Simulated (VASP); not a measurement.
A run of VASP 6.6.1 is set up as follows.

File INCAR:

```
  PREC = Accurate
  ENCUT = 520
  EDIFF = 1E-6
  ISMEAR = 0
  SIGMA = 0.05
  LREAL = False
  LASPH = True
  NELM = 150
  ALGO = Normal
  ISIF = 2
  LWAVE = False
  LCHARG = False
  LMAXMIX = 4
  LDAU = True
  LDAUTYPE = 2
  LDAUL = 2 -1
  LDAUU = 3 0
  LDAUJ = 0 0
  LDAUPRINT = 1
  GGA = PS
  NBANDS = 36
```

KPOINTS

```
regular mesh
0
Gamma
  4 4 6
```

Contents of POSCAR:

```
MnF2
1.0
    4.8733996600      0.0000000000      0.0000000000
    0.0000000000      4.8733996600      0.0000000000
    0.0000000000      0.0000000000      3.3098997700
Mn F
2 4
Direct
    0.0000000000      0.0000000000      0.0000000000
    0.5000000000      0.5000000000      0.5000000000
    0.3050000000      0.3050000000      0.0000000000
    0.1950000000      0.8050000000      0.5000000000
    0.6950000000      0.6950000000      0.0000000000
    0.8050000000      0.1950000000      0.5000000000
```

Potentials or basis: VASP PAW PBE potentials, release 64 (Mn_pv, F).

The run is started by

```sh
$ cat potpaw_PBE.64/Mn_pv/POTCAR potpaw_PBE.64/F/POTCAR > POTCAR
$ mpirun -np 1 vasp_std > vasp.out
```

Question: Predict the pressure.

Answer: -17.4 GPa.

Question: Predict the largest force.

Answer: 0.115 eV/Å.

Question: What does it give for the band gap on the k mesh?

Answer: Zero (bands 27 and 28 overlap by 0.26 eV).

Eigenvalues of the final occupation matrices:
| site | spin | trace | eigenvalues |
| --- | --- | --- | --- |
| site 1 d | 1 | 2.53 | 0.09 0.10 0.49 0.92 0.93 |
| site 1 d | 2 | 2.53 | 0.09 0.10 0.49 0.92 0.93 |
| site 2 d | 1 | 2.53 | 0.09 0.10 0.49 0.92 0.93 |
| site 2 d | 2 | 2.53 | 0.09 0.10 0.49 0.92 0.93 |

Caveat: the cell stands under tension; the PAW data sets were made with another functional, which shifts forces and pressure a little; the run has no spin polarisation; U without spin polarisation on a metal has little footing. Spin polarisation is off, so any magnetic state and its effect on volume and gap are missing.

Cost: the PBEsol+U single point behind this (6 atoms in its input) took 45 s (wall time) on one MPI rank of Intel Xeon Platinum 8259CL (Skylake/Cascade Lake). The host was shared, so the time is rough.
